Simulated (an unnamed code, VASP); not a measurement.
# One calculation of AlN, two programs

```xyz
4
Lattice="3.1139 0.0000 0.0000 -1.5569 2.6967 0.0000 0.0000 0.0000 4.9832" Properties=species:S:1:pos:R:3 pbc="T T T"
Al    1.5569    0.8989    2.4741
Al    0.0000    1.7978   -0.0175
N     1.5569    0.8989    4.3778
N     0.0000    1.7978    1.8862
```

Alike in both runs: functional PBEsol; k mesh 6 × 6 × 4; occupations gaussian, width 0.1 eV; no spin polarisation.

The unnamed code relaxed the structure, and its values are those at the end. VASP's run is a single point on that final structure, the one shown.

```csv
,VASP,unnamed code
version,VASP 6.6.1,unnamed code
potentials or method,"VASP PAW PBE potentials, release 64 (Al, N), cutoff 600 eV","scalar-relativistic, plane waves, PAW"
valence electrons in the cell,16,16
```

VASP gave:

```
gap on the k mesh at the Fermi level (eV) : 4.11
least direct gap on the mesh (eV)         : 4.11
pressure (GPa)                            : -0.2
```

Estimate the unnamed code's values.

gap on the k mesh at the Fermi level (eV): 4.09; least direct gap on the mesh (eV): 4.09; pressure (GPa): 0.0.

VASP's potentials were made for PBE, not for PBEsol.

Run times:

|  | unnamed code | VASP |
| --- | --- | --- |
| wall time | 15 s | not given |
| run on | 1 thread | 1 core |
| processor | Intel Xeon Platinum 8259CL (Skylake/Cascade Lake) | Intel Xeon 6975P-C (Granite Rapids) |
| launch command | `dft run input.yaml --threads 1 --pin off --max-ram 2560MiB --backend cpu --events-out ev --progress --plain --runs-dir out` | `mpirun -np 1 vasp_std > vasp.out` |

Each run was timed once on a host shared with other jobs, which can slow it. The unnamed code's time covers its whole relaxation, of 10 steps. The unnamed code was a development build. These times show the scale of the cost.
